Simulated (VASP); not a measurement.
# Ge3C3N8 (Pm) in VASP: single point with r2SCAN

Aim: the single point of Ge3C3N8 with r2SCAN.

Everything below comes from runs of VASP 6.6.1. Logs are shortened: lines on timing, memory, paths and dates and some standing lists are left out, and cuts for length are marked.

### 1 The cell of the first run

Symmetry: Pm, No. 6, monoclinic system. Conventional cell: a = 7.017 Å, b = 2.796 Å, c = 7.297 Å, α = 90.00°, β = 112.44°, γ = 90.00°. Within 2.3 Å of Ge (site symmetry m) lie 4 N at 1.75 to 1.92 Å. Within 2.4 Å of Ge (site symmetry m) lie 4 N at 1.79 to 1.84 Å. Ge (site symmetry m) has 4 N at 1.81 to 1.91 Å within 2.4 Å. C (site symmetry m) has 3 N at 1.28 to 1.56 Å within 1.7 Å. C (site symmetry m) has 4 N at 1.37 to 1.68 Å within 1.8 Å. Within 1.8 Å of C (site symmetry m) lie 4 N at 1.31 to 1.73 Å. Within 2.0 Å of N (site symmetry m) lie 1 C at 1.43 Å and 2 Ge at 1.87 to 1.91 Å. N (site symmetry m) has 1 C at 1.31 Å within 1.7 Å.

### 2 Single point, r2SCAN

POSCAR reads:

```
Ge3C3N8
1.0
    7.2764383840      0.0000000000      0.5483706601
    0.0000000000      2.7958692431      0.0000000000
   -3.1582549545      0.0000000000      6.2665360765
Ge C N
3 3 8
Direct
    0.6021504037      0.5000000000      0.8056898781
    0.7619765282      0.0000000000      0.2462659169
    0.1785227957      0.5000000000      0.3600256961
    0.9110558142      0.0000000000      0.7204702244
    0.2316770301      0.5000000000      0.7924827418
    0.3746986861      0.0000000000      0.1534069351
    0.3288573769      0.5000000000      0.6506317776
    0.5462322758      0.0000000000      0.3079902306
    0.8093107601      0.5000000000      0.7000223178
    0.6885119425      0.0000000000      0.9651409147
    0.0941015602      0.0000000000      0.7445848990
    0.9254872215      0.5000000000      0.3463757165
    0.2032076954      0.0000000000      0.2079842450
    0.3442099098      0.5000000000     -0.0010714936
```

INCAR.step1 reads:

```
SYSTEM = Ge3C3N8
PREC = Accurate ; ENCUT = 660
ISMEAR = -1 ; SIGMA = 0.02
LREAL = .False. ; LASPH = .True.
NELM = 120 ; NBANDS = 60
GGA = PE ; ALGO = Normal
EDIFF = 1E-5 ; LWAVE = .True.
LCHARG = .False. ; GGA_COMPAT = .False.
KPAR = 4
```

INCAR.step2 reads:

```
SYSTEM = Ge3C3N8
PREC = Accurate ; ENCUT = 660
EDIFF = 1E-6 ; ISMEAR = -1
SIGMA = 0.02 ; LREAL = .False.
LASPH = .True. ; NELM = 120
ALGO = Normal ; ISIF = 2
LWAVE = .False. ; LCHARG = .False.
METAGGA = R2SCAN ; LMIXTAU = .True.
NBANDS = 60 ; ISTART = 1
GGA_COMPAT = .False. ; KPAR = 4
```

KPOINTS reads:

```
Automatic mesh
0
Gamma
  4 10 4
  0 0 0
```

Potentials or basis: VASP PAW PBE potentials, release 64 (Ge_d, C, N).

Started as:

```
$ cat potpaw_PBE.64/Ge_d/POTCAR potpaw_PBE.64/C/POTCAR potpaw_PBE.64/N/POTCAR > POTCAR
$ cp INCAR.step1 INCAR
$ mpirun -np 4 vasp_std > vasp.out
$ cp INCAR.step2 INCAR
$ mpirun -np 4 vasp_std > vasp.out
```

OUTCAR:

```text
SYSTEM = Ge3C3N8
   PREC = Accurate
   ENCUT = 660
   EDIFF = 1E-6
   ISMEAR = -1
   LREAL = .False.
   LASPH = .True.
   NELM = 120
   ISIF = 2
   METAGGA = R2SCAN
   ISTART = 1

 ion  position               nearest neighbor table
   1  0.602  0.500  0.806-  10 1.75  10 1.75   7 1.87   9 1.92
   2  0.762  0.000  0.246-   8 1.79  12 1.80  12 1.80  10 1.84
   3  0.179  0.500  0.360-  13 1.81  13 1.81  12 1.81   7 1.91
   4  0.911  0.000  0.720-  11 1.28   9 1.56   9 1.56
   5  0.232  0.500  0.792-  14 1.37   7 1.43  11 1.68  11 1.68
   6  0.375  0.000  0.153-   8 1.31  13 1.44  14 1.73  14 1.73
   7  0.329  0.500  0.651-   5 1.43   1 1.87   3 1.91
   8  0.546  0.000  0.308-   6 1.31   2 1.79
   9  0.809  0.500  0.700-   4 1.56   4 1.56   1 1.92
  10  0.689  0.000  0.965-   1 1.75   1 1.75   2 1.84
  11  0.094  0.000  0.745-   4 1.28   5 1.68   5 1.68
  12  0.925  0.500  0.346-   2 1.80   2 1.80   3 1.81
  13  0.203  0.000  0.208-   6 1.44   3 1.81   3 1.81
  14  0.344  0.500  0.999-   5 1.37   6 1.73   6 1.73

  LATTYP: Found a simple monoclinic cell.
 ALAT       =     7.0174104024
 B/A-ratio  =     0.3984189441
 C/A-ratio  =     1.0398525957
 COS(beta)  =    -0.3816789516

  Lattice vectors:

 A1 = (  -3.1582549545,   0.0000000000,   6.2665360765)
 A2 = (   0.0000000000,  -2.7958692431,   0.0000000000)
 A3 = (   7.2764383840,   0.0000000000,   0.5483706601)

Analysis of symmetry for initial positions (statically):
=====================================================================
 Subroutine PRICEL returns:
 Original cell was already a primitive cell.

 Routine SETGRP: Setting up the symmetry group for a
 simple monoclinic supercell.

 Subroutine GETGRP returns: Found  2 space group operations
 (whereof  2 operations were pure point group operations)
 out of a pool of  4 trial point group operations.

The static configuration has the point symmetry C_1h.

Analysis of symmetry for dynamics (positions and initial velocities):
=====================================================================
 Subroutine PRICEL returns:
 Original cell was already a primitive cell.

 Routine SETGRP: Setting up the symmetry group for a
 simple monoclinic supercell.

 Subroutine GETGRP returns: Found  2 space group operations
 (whereof  2 operations were pure point group operations)
 out of a pool of  4 trial point group operations.

The dynamic configuration has the point symmetry C_1h.

 Subroutine INISYM returns: Found  2 space group operations
 (whereof  2 operations are pure point group operations),
 and found     1 'primitive' translations

----------------------------------------------------------------------------------------

                                     Primitive cell

  volume of cell :     132.3284

  direct lattice vectors                    reciprocal lattice vectors
     7.276438384  0.000000000  0.548370660     0.132401049  0.000000000  0.066728455
     0.000000000  2.795869243  0.000000000     0.000000000  0.357670518  0.000000000
    -3.158254954  0.000000000  6.266536077    -0.011586122  0.000000000  0.153738535

  length of vectors
     7.297072422  2.795869243  7.017410402     0.148265722  0.357670518  0.154174496

  position of ions in fractional coordinates (direct lattice)
     0.602150404  0.500000000  0.805689878
     0.761976528  0.000000000  0.246265917
     0.178522796  0.500000000  0.360025696
     0.911055814  0.000000000  0.720470224
     0.231677030  0.500000000  0.792482742
     0.374698686  0.000000000  0.153406935
     0.328857377  0.500000000  0.650631778
     0.546232276  0.000000000  0.307990231
     0.809310760  0.500000000  0.700022318
     0.688511942  0.000000000  0.965140915
     0.094101560  0.000000000  0.744584899
     0.925487221  0.500000000  0.346375716
     0.203207695  0.000000000  0.207984245
     0.344209910  0.500000000  0.998928506

  ion indices of the primitive-cell ions
   primitive index   ion index
                 1           1
                 2           2
                 3           3
                 4           4
                 5           5
                 6           6
                 7           7
                 8           8
                 9           9
                10          10
                11          11
                12          12
                13          13
                14          14

----------------------------------------------------------------------------------------

 KPOINTS: Automatic mesh

Automatic generation of k-mesh.
 Grid dimensions read from file:
 generate k-points for:    4   10    4

 Generating k-lattice:

  Cartesian coordinates                     Fractional coordinates (reciprocal lattice)
     0.033100262  0.000000000  0.016682114     0.250000000  0.000000000  0.000000000
     0.000000000  0.035767052  0.000000000     0.000000000  0.100000000  0.000000000
    -0.002896530  0.000000000  0.038434634     0.000000000  0.000000000  0.250000000

  Length of vectors
     0.037066431  0.035767052  0.038543624

  Shift w.r.t. Gamma in fractional coordinates (k-lattice)
     0.000000000  0.000000000  0.000000000

 Subroutine IBZKPT returns following result:
 ===========================================

 Found     60 irreducible k-points:

 Following reciprocal coordinates:
            Coordinates               Weight
  0.000000  0.000000  0.000000      1.000000
  0.250000  0.000000  0.000000      2.000000
  0.500000  0.000000  0.000000      1.000000
  0.000000  0.100000  0.000000      2.000000
  0.250000  0.100000  0.000000      4.000000
  0.500000  0.100000  0.000000      2.000000
[... 16 lines left out ...]
  0.000000  0.100000  0.250000      4.000000
  0.250000  0.100000  0.250000      4.000000
 [... further k-points ...]
   k-points           NKPTS =     60   k-points in BZ     NKDIM =     60   number of bands    NBANDS=     60
   number of dos      NEDOS =    301   number of ions     NIONS =     14
   total plane-waves  NPLWV =  92160
   dimension x,y,z NGX =    64 NGY =   24 NGZ =   60
   dimension x,y,z NGXF=   128 NGYF=   48 NGZF=  120
   ions per type =               3   3   8
   NGX,Y,Z   is equivalent  to a cutoff of  14.58, 14.27, 14.21 a.u.
   NGXF,Y,Z  is equivalent  to a cutoff of  29.16, 28.54, 28.43 a.u.
 SYSTEM =  Ge3C3N8
   PREC   = accura    normal or accurate (medium, high low for compatibility)
   ISTART =      1    job   : 0-new  1-cont  2-samecut
   ICHARG =      0    charge: 1-file 2-atom 10-const
   ISPIN  =      1    spin polarized calculation?
   LNONCOLLINEAR =      F non collinear calculations
   LSORBIT =      F    spin-orbit coupling
   LASPH  =      T    aspherical Exc in radial PAW
   ENCUT  =  660.0 eV  48.51 Ry    6.96 a.u.  15.29  5.86 14.70*2*pi/ulx,y,z
   NELM   =    120;   NELMIN=  2; NELMDL=  0     # of ELM steps
   EDIFF  = 0.1E-05   stopping-criterion for ELM
   LREAL  =      F    real-space projection
   EDIFFG = 0.1E-04   stopping-criterion for IOM
   NSW    =      0    number of steps for IOM
   IBRION =     -1    ionic relax: 0-MD 1-quasi-New 2-CG
   NFREE  =      0    steps in history (QN), initial steepest desc. (CG)
   ISIF   =      2    stress and relaxation
   ISYM   =      2    0-nonsym 1-usesym 2-fastsym
   POTIM  = 0.5000    time-step for ionic-motion
   TEBEG  =    0.0;   TEEND  =   0.0 temperature during run
   PSTRESS=    0.0 pullay stress
   NELECT =      94.0000    total number of electrons
   NUPDOWN=      -1.0000    fix difference up-down
   EMIN   =  10.00;   EMAX   =-10.00  energy-range for DOS
   EFERMI =   0.00;   METHOD = LEGACY
   ISMEAR =    -1;   SIGMA  =   0.02  broadening in eV -4-tet -1-fermi 0-gaus
   EFERMI_NEDOS =   21; number of points for ismear=-14 and -15
   IALGO  =     38    algorithm
   IMIX   =      4    mixing-type and parameters
     AMIX     =   0.40;   BMIX     =  1.00
     AMIX_MAG =   1.60;   BMIX_MAG =  1.00
  volume/ion in A,a.u.               =       9.45        63.79
  Fermi-wavevector in a.u.,A,eV,Ry     =   1.460718  2.760357 29.030721  2.133698
  Thomas-Fermi vector in A             =   2.577135
   LORBIT       =      0    0 simple, 1 ext, 2 COOP (PROOUT), +10 PAW based schemes
   METAGGA = R2SCAN    functional components
   LHFCALC =     F    Hartree Fock is set to
   AEXX    =    0.0000 exact exchange contribution
   IVDW    =     0    specifies the selected vdW correction
   LEPSILON=     F    determine dielectric tensor
   LRPA    =     F    only Hartree local field effects (RPA)
 non-spin polarized calculation
  energy-cutoff  :      660.00
  volume of cell :      132.33
 maximum number of plane-waves:      5136
 NGX is ok and might be reduce to    64
   NGX = 31   NGY = 11   NGZ = 29

 number of electron      94.0000006 magnetization

 Free energy of the ion-electron system (eV)
  ---------------------------------------------------
  ext. energy  EPLUGINS =         0.00000000
  ---------------------------------------------------
  free energy    TOTEN  =      -137.05842805 eV

  energy without entropy =     -137.05741303  energy(sigma->0) =     -137.05792054

 E-fermi :   6.7797     XC(G=0): -12.3793

 val. band max:        6.7447818033   @ k =   0.5000   0.0000   0.5000
 cond. band min:       6.8093376690   @ k =   0.5000   0.0000   0.0000
 fundamental gap:      0.0645558657
 Fermi energy:         6.7796695141

 k-point     1 :       0.0000    0.0000    0.0000
  band No.  band energies     occupation
      1     -20.0810      2.00000
      2     -20.0185      2.00000
      3     -19.8679      2.00000
      4     -19.8330      2.00000
      5     -19.7875      2.00000
      6     -19.7849      2.00000
[... 1477 lines left out ...]
     58      13.7619      0.00000
     59      14.0822      0.00000

 [... further k-points ...]

 [bands above 59 left out]

------------------------ aborting loop because EDIFF is reached ----------------------------------------

  FORCE on cell =-STRESS in cart. coord.  units (eV):
  Direction    XX          YY          ZZ          XY          YZ          ZX
  --------------------------------------------------------------------------------------
  -------------------------------------------------------------------------------------
  Total        0.8717633      0.3471321      0.5870950      0.0000000      0.0000000      0.1198181
  in kB       10.5549496      4.2029322      7.1083040      0.0000000      0.0000000      1.4507080
  external PRESSURE =       7.2887286 kB  Pullay stress =       0.0000000 kB

 VOLUME and BASIS-vectors are now :
 -----------------------------------------------------------------------------
  energy-cutoff  :      660.00
  volume of cell :      132.33
      direct lattice vectors                 reciprocal lattice vectors
     7.276438384  0.000000000  0.548370660     0.132401049  0.000000000  0.066728455
     0.000000000  2.795869243  0.000000000     0.000000000  0.357670518  0.000000000
    -3.158254954  0.000000000  6.266536077    -0.011586122  0.000000000  0.153738535

 POSITION                                       TOTAL-FORCE (eV/Angst)
 -----------------------------------------------------------------------------------
      1.83694      1.39793      5.37909         0.012589      0.000000     -0.016972
      4.76670      0.00000      1.96108        -0.004380      0.000000     -0.000118
      0.16196      1.39793      2.35401        -0.004301      0.000000      0.018875
      4.35381      0.00000      5.01445        -0.152645      0.000000     -0.041018
     -0.81708      1.39793      5.09317        -0.066007      0.000000     -0.039900
      2.24197      0.00000      1.16680        -0.014953      0.000000     -0.122125
      0.33805      1.39793      4.25754         0.040028      0.000000     -0.054661
      3.00191      0.00000      2.22957         0.049471      0.000000      0.134557
      3.67805      1.39793      4.83052         0.006773      0.000000     -0.015625
      1.96175      0.00000      6.42565         0.007280      0.000000      0.015806
     -1.66686      0.00000      4.71757         0.160572      0.000000      0.030910
      5.64031      1.39793      2.67809         0.003060      0.000000      0.037796
      0.82176      0.00000      1.41477        -0.038667      0.000000     -0.040106
     -0.65025      1.39793      6.44858         0.001180      0.000000      0.092581
 -----------------------------------------------------------------------------------
    total drift:                                0.002040     -0.000000      0.001735

  FREE ENERGIE OF THE ION-ELECTRON SYSTEM (eV)
  ---------------------------------------------------
  free  energy   TOTEN  =      -137.0584280468 eV

  energy  without entropy=     -137.0574130317  energy(sigma->0) =     -137.05792054
```

Wall time 21 min (4 MPI ranks of Oxide Virtual Turin-like, shared host); peak memory 0.66 GiB.

Results:

| Item | Value |
| --- | --- |
| Free energy | -137.0584 eV |
| Pressure | 0.7 GPa |
| Largest force | 0.164 eV/Å |
| Band gap on the k mesh | 0.06 eV (least direct gap 0.10 eV) |

Forces on the atoms (eV/Å):
```
Ge   0.013  0.000 -0.017
Ge  -0.004  0.000  0.000
Ge  -0.004  0.000  0.019
C   -0.153  0.000 -0.041
C   -0.066  0.000 -0.040
C   -0.015  0.000 -0.122
N    0.040  0.000 -0.055
N    0.049  0.000  0.135
N    0.007  0.000 -0.016
N    0.007  0.000  0.016
N    0.161  0.000  0.031
N    0.003  0.000  0.038
N   -0.039  0.000 -0.040
N    0.001  0.000  0.093
```

Levels at points of the mesh, in eV from the valence-band top:
```csv
k point,band 44,band 45,band 46,band 47,band 48,band 49,band 50,band 51
"(0.00, 0.00, 0.00)",-1.91,-1.64,-1.57,-0.03,0.13,1.08,2.21,3.00
"(0.50, 0.00, 0.00)",-1.95,-1.61,-1.59,-0.05,0.06,1.40,2.61,2.71
"(0.00, 0.50, 0.00)",-2.70,-2.51,-2.08,-1.75,0.85,2.57,3.02,3.53
"(0.50, 0.50, 0.00)",-2.49,-2.43,-2.39,-1.59,0.54,2.44,2.84,3.73
"(0.00, 0.00, 0.50)",-2.02,-1.61,-1.50,-0.11,0.17,1.27,2.88,3.25
"(0.50, 0.00, 0.50)",-2.24,-1.87,-1.51,0.00,0.10,1.75,2.24,3.25
"(0.00, 0.50, 0.50)",-2.65,-2.32,-1.92,-1.70,0.79,2.63,3.50,3.85
"(0.50, 0.50, 0.50)",-2.76,-2.71,-1.77,-1.68,0.91,2.81,3.16,3.61
```

Caveat: semilocal functionals underestimate gaps, and a narrow one can read as zero; the PAW data sets were made with another functional, which shifts forces and pressure a little. A k mesh can miss the band edges.
